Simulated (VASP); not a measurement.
# KC2 (P6/mmm) in VASP: single point with PBE+D3(BJ)

Aim: the single point of KC2 with PBE+D3(BJ).

Program: VASP 6.6.1. These are calculated values, not measurements. Logs are shortened: lines on timing, memory, paths and dates and some standing lists are left out, and cuts for length are marked.

## (1) The cell of the first run

Symmetry: P6/mmm, No. 191, hexagonal system. Conventional cell: a = 2.672 Å, b = 2.672 Å, c = 4.791 Å, α = 90.00°, β = 90.00°, γ = 120.00°. K (site symmetry 6/mmm) has 6 K at 2.67 Å and 12 C at 2.85 Å within 3.5 Å. C (site symmetry -6m2) has 3 C at 1.54 Å within 2.1 Å.

## (2) Single point, PBE+D3(BJ)

INCAR reads:

```
SYSTEM = KC2
ALGO     = Normal         ! electronic algorithm
EDIFF    = 1E-6           ! SCF threshold, eV
ENCUT    = 600            ! plane-wave cutoff, eV
GGA      = PE             ! functional
GGA_COMPAT= .FALSE.      
ISIF     = 2              ! what is computed and relaxed
ISMEAR   = 0              ! smearing method
IVDW     = 12             ! dispersion correction
LASPH    = .TRUE.         ! aspherical terms in the spheres
LCHARG   = .TRUE.         ! write CHGCAR
LELF     = .TRUE.         ! ELF
LREAL    = .FALSE.        ! projectors in reciprocal space
LVHAR    = .TRUE.       
LWAVE    = .FALSE.        ! write WAVECAR
NBANDS   = 16             ! bands
NELM     = 120            ! most SCF steps
PREC     = Accurate       ! precision mode
SIGMA    = 0.1            ! smearing width, eV
```

KPOINTS reads:

```
k-points
0
G
  6 6 4
  0 0 0
```

POSCAR reads:

```
KC2
1.0
    2.6716131457      0.0000000000      0.0000000000
   -1.3358065729      2.3136848533      0.0000000000
    0.0000000000      0.0000000000      4.7910657939
K C
1 2
Direct
    0.0000000000      0.0000000000      0.0000000000
    0.3333333333      0.6666666667      0.4999998570
    0.6666666667      0.3333333333      0.5000001430
```

Potentials or basis: VASP PAW PBE potentials, release 64 (K_sv, C).

On the command line:

```bash
cat potpaw_PBE.64/K_sv/POTCAR potpaw_PBE.64/C/POTCAR > POTCAR
mpirun -np 1 vasp_std > vasp.out
```

OUTCAR:

```text
SYSTEM = KC2
   EDIFF = 1E-6
   ENCUT = 600
   GGA = PE
   ISIF = 2
   ISMEAR = 0
   IVDW = 12
   LASPH = .TRUE.
   LREAL = .FALSE.
   NELM = 120
   PREC = Accurate
 IVDW          = 12

 ion  position               nearest neighbor table
   1  0.000  0.000  0.000-   2 2.85   3 2.85   3 2.85   2 2.85   3 2.85   2 2.85   3 2.85   2 2.85
                             3 2.85   2 2.85   3 2.85   2 2.85
   2  0.333  0.667  0.500-   3 1.54   3 1.54   3 1.54   1 2.85   1 2.85   1 2.85   1 2.85   1 2.85
                             1 2.85
   3  0.667  0.333  0.500-   2 1.54   2 1.54   2 1.54   1 2.85   1 2.85   1 2.85   1 2.85   1 2.85
                             1 2.85

  LATTYP: Found a hexagonal cell.
 ALAT       =     2.6716131457
 C/A-ratio  =     1.7933231844

  Lattice vectors:

 A1 = (   2.6716131457,   0.0000000000,   0.0000000000)
 A2 = (  -1.3358065729,   2.3136848533,   0.0000000000)
 A3 = (   0.0000000000,   0.0000000000,   4.7910657939)

Analysis of symmetry for initial positions (statically):
=====================================================================
 Subroutine PRICEL returns:
 Original cell was already a primitive cell.

 Routine SETGRP: Setting up the symmetry group for a
 hexagonal supercell.

 Subroutine GETGRP returns: Found 24 space group operations
 (whereof 24 operations were pure point group operations)
 out of a pool of 24 trial point group operations.

The static configuration has the point symmetry D_6h.

Analysis of symmetry for dynamics (positions and initial velocities):
=====================================================================
 Subroutine PRICEL returns:
 Original cell was already a primitive cell.

 Routine SETGRP: Setting up the symmetry group for a
 hexagonal supercell.

 Subroutine GETGRP returns: Found 24 space group operations
 (whereof 24 operations were pure point group operations)
 out of a pool of 24 trial point group operations.

The dynamic configuration has the point symmetry D_6h.

 Subroutine INISYM returns: Found 24 space group operations
 (whereof 24 operations are pure point group operations),
 and found     1 'primitive' translations

----------------------------------------------------------------------------------------

                                     Primitive cell

  volume of cell :      29.6149

[... 84 lines left out ...]
   ENCUT  =  600.0 eV  44.10 Ry    6.64 a.u.   5.34  5.34  9.57*2*pi/ulx,y,z
   NELM   =    120;   NELMIN=  2; NELMDL= -5     # of ELM steps
   EDIFF  = 0.1E-05   stopping-criterion for ELM
   LREAL  =      F    real-space projection
   EDIFFG = 0.1E-04   stopping-criterion for IOM
   NSW    =      0    number of steps for IOM
   IBRION =     -1    ionic relax: 0-MD 1-quasi-New 2-CG
   NFREE  =      0    steps in history (QN), initial steepest desc. (CG)
   ISIF   =      2    stress and relaxation
   ISYM   =      2    0-nonsym 1-usesym 2-fastsym
   POTIM  = 0.5000    time-step for ionic-motion
   TEBEG  =    0.0;   TEEND  =   0.0 temperature during run
   PSTRESS=    0.0 pullay stress
   NELECT =      17.0000    total number of electrons
   NUPDOWN=      -1.0000    fix difference up-down
   EMIN   =  10.00;   EMAX   =-10.00  energy-range for DOS
   EFERMI =   0.00;   METHOD = LEGACY
   ISMEAR =     0;   SIGMA  =   0.10  broadening in eV -4-tet -1-fermi 0-gaus
   EFERMI_NEDOS =   21; number of points for ismear=-14 and -15
   IALGO  =     38    algorithm
   IMIX   =      4    mixing-type and parameters
     AMIX     =   0.40;   BMIX     =  1.00
     AMIX_MAG =   1.60;   BMIX_MAG =  1.00
  volume/ion in A,a.u.               =       9.87        66.62
  Fermi-wavevector in a.u.,A,eV,Ry     =   1.360571  2.571106 25.186467  1.851153
  Thomas-Fermi vector in A             =   2.487222
   LORBIT       =      0    0 simple, 1 ext, 2 COOP (PROOUT), +10 PAW based schemes
   GGA     = PE    functional components
   LHFCALC =     F    Hartree Fock is set to
   AEXX    =    0.0000 exact exchange contribution
   IVDW    =    12    specifies the selected vdW correction
   LEPSILON=     F    determine dielectric tensor
   LRPA    =     F    only Hartree local field effects (RPA)
 non-spin polarized calculation
 Gauss-broadening in eV      SIGMA  =   0.10
  energy-cutoff  :      600.00
  volume of cell :       29.61
 maximum number of plane-waves:      1008
 NGX is ok and might be reduce to    24

 number of electron      16.9999999 magnetization

 Free energy of the ion-electron system (eV)
  ---------------------------------------------------
  ext. energy  EPLUGINS =         0.00000000
  ---------------------------------------------------
  free energy    TOTEN  =       -17.02997091 eV

  energy without entropy =      -17.02711430  energy(sigma->0) =      -17.02854261

 E-fermi :   7.8559     XC(G=0): -11.6524

 val. band max:        7.7854295610   @ k =   0.5000   0.0000   0.0000
 cond. band min:       7.9103382954   @ k =   0.3333  -0.0000   0.5000
 fundamental gap:      0.1249087344
 Fermi energy:         7.8558626207

 k-point     1 :       0.0000    0.0000    0.0000
  band No.  band energies     occupation
      1     -26.3693      2.00000
      2     -11.5163      2.00000
      3      -9.8037      2.00000
      4      -7.0663      2.00000
      5      -7.0663      2.00000
      6       0.7400      2.00000
[... 376 lines left out ...]
      3     -10.3450      2.00000
      4      -8.4176      2.00000
      5      -5.6948      2.00000
      6      -5.6948      2.00000
[... 8 lines left out ...]
     15      17.7686      0.00000
     16      17.7686      0.00000

------------------------ aborting loop because EDIFF is reached ----------------------------------------

 Edisp (eV)   -0.83021

 E8    (eV) :    -0.3624

  FORCE on cell =-STRESS in cart. coord.  units (eV):
  Direction    XX          YY          ZZ          XY          YZ          ZX
  --------------------------------------------------------------------------------------
  -------------------------------------------------------------------------------------
  Total       0.14784     0.14784     0.11873    -0.00000     0.00000     0.00000
  in kB       7.99814     7.99814     6.42341    -0.00000     0.00000     0.00000
  external pressure =        7.47 kB  Pullay stress =        0.00 kB

 VOLUME and BASIS-vectors are now :
 -----------------------------------------------------------------------------
  energy-cutoff  :      600.00
  volume of cell :       29.61
      direct lattice vectors                 reciprocal lattice vectors
     2.671613146  0.000000000  0.000000000     0.374305689  0.216105490  0.000000000
    -1.335806573  2.313684853  0.000000000     0.000000000  0.432210981  0.000000000
     0.000000000  0.000000000  4.791065794     0.000000000  0.000000000  0.208721826

 POSITION                                       TOTAL-FORCE (eV/Angst)
 -----------------------------------------------------------------------------------
      0.00000      0.00000      0.00000         0.000000      0.000000      0.000000
     -0.00000      1.54246      2.39553         0.000000      0.000000      0.000000
      1.33581      0.77123      2.39553        -0.000000      0.000000     -0.000000
 -----------------------------------------------------------------------------------
    total drift:                               -0.000000      0.000000     -0.000000

  FREE ENERGIE OF THE ION-ELECTRON SYSTEM (eV)
  ---------------------------------------------------
  free  energy   TOTEN  =       -17.8601802238 eV

  energy  without entropy=      -17.8573236116  energy(sigma->0) =      -17.85875192
```

OSZICAR:

```text
N       E                     dE             d eps       ncg     rms          rms(c)
DAV:   1     0.991413840150E+02    0.99141E+02   -0.89019E+03   672   0.114E+03
DAV:   2    -0.140318664501E+02   -0.11317E+03   -0.10435E+03   912   0.282E+02
DAV:   3    -0.181024959271E+02   -0.40706E+01   -0.40526E+01   928   0.450E+01
DAV:   4    -0.181926345407E+02   -0.90139E-01   -0.90126E-01   864   0.687E+00
DAV:   5    -0.181946611748E+02   -0.20266E-02   -0.20266E-02   920   0.789E-01    0.822E+00
DAV:   6    -0.171410561304E+02    0.10536E+01   -0.16514E+00   880   0.924E+00    0.687E+00
DAV:   7    -0.170326467909E+02    0.10841E+00   -0.87996E-01   936   0.536E+00    0.404E+00
DAV:   8    -0.170544868762E+02   -0.21840E-01   -0.31097E-01   856   0.375E+00    0.107E+00
DAV:   9    -0.170294219664E+02    0.25065E-01   -0.96856E-02   840   0.199E+00    0.161E-01
DAV:  10    -0.170300920992E+02   -0.67013E-03   -0.58102E-03   880   0.504E-01    0.950E-02
DAV:  11    -0.170299666833E+02    0.12542E-03   -0.10975E-03   872   0.215E-01    0.266E-02
DAV:  12    -0.170299713541E+02   -0.46709E-05   -0.61310E-05   872   0.506E-02    0.122E-02
DAV:  13    -0.170299709149E+02    0.43918E-06   -0.36812E-06   872   0.151E-02
   1 F= -.17860180E+02 E0= -.17858752E+02  d E =-.285661E-02
```

stdout:

```text
POSCAR found type information on POSCAR K C
 POSCAR found :  2 types and       3 ions
 scaLAPACK will be used
 LDA part: xc-table for (Slater+PW92), standard interpolation
 POSCAR, INCAR and KPOINTS ok, starting setup
 FFT: planning ... GRIDC
 FFT: planning ... GRID_SOFT
 FFT: planning ... GRID
 WAVECAR not read
 entering main loop
```

It took 11 s on 1 thread of Intel Xeon (Emerald Rapids), shared host; peak memory 0.17 GiB.

What came out:

| Item | Value |
| --- | --- |
| Free energy | -17.8602 eV |
| Pressure | 0.7 GPa |
| Band gap on the k mesh | zero (an odd number of electrons rules out a gap without spin polarisation) |
| Dispersion energy per atom | -0.277 eV |

Caveat: the k points lie up to 0.45 Å⁻¹ apart, too coarse for converged energies and pressures of a metal; an odd number of electrons without spin polarisation forces a metal; a magnetic or distorted state may lie lower.

The gap in the log of VASP goes by the Fermi energy; the results here count the filled bands.